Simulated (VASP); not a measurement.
A run of VASP 6.6.1 is set up as follows.

The input INCAR:

```
PREC = Accurate ; ENCUT = 600
EDIFF = 1E-6 ; ISMEAR = 0
SIGMA = 0.15 ; LREAL = F
LASPH = T ; NELM = 120
ALGO = Normal ; ISIF = 2
LWAVE = F ; LCHARG = F
GGA = PE ; NBANDS = 9
GGA_COMPAT = F
```

File KPOINTS:

```
Automatic mesh
0
Gamma
  24 24 14
```

The input POSCAR:

```
Be
1.0
    2.2420144353      0.0000000000      0.0000000000
   -1.1210072177      1.9416414566      0.0000000000
    0.0000000000      0.0000000000      3.6009000000
Be
2
Direct
    0.3333333333      0.6666666667      0.2500000000
    0.6666666667      0.3333333333      0.7500000000
```

Potentials or basis: VASP PAW PBE potentials, release 64 (Be).

Run with:

```sh
$ cat potpaw_PBE.64/Be/POTCAR > POTCAR
$ mpirun -np 1 vasp_std > vasp.out
```

Question: Estimate the pressure.

Answer: 1.1 GPa.

Question: What does it give for the band gap on the k mesh?

Answer: Zero (bands 2 and 3 overlap by 1.95 eV).

Stress tensor (GPa, compression positive):
```
 3.56  0.00  0.00
 0.00  3.56  0.00
 0.00  0.00 -3.74
```

Caveat: the cell differs from its parent crystal (strain -0.025 along x and y, +0.000 along z); the stress differs along the axes, from -4 to 4 GPa.

Time and hardware: the PBE single point behind this (2 atoms in its input) took 40 s of wall time on one MPI rank of Intel Xeon (Emerald Rapids). The host was shared, so the time is rough.
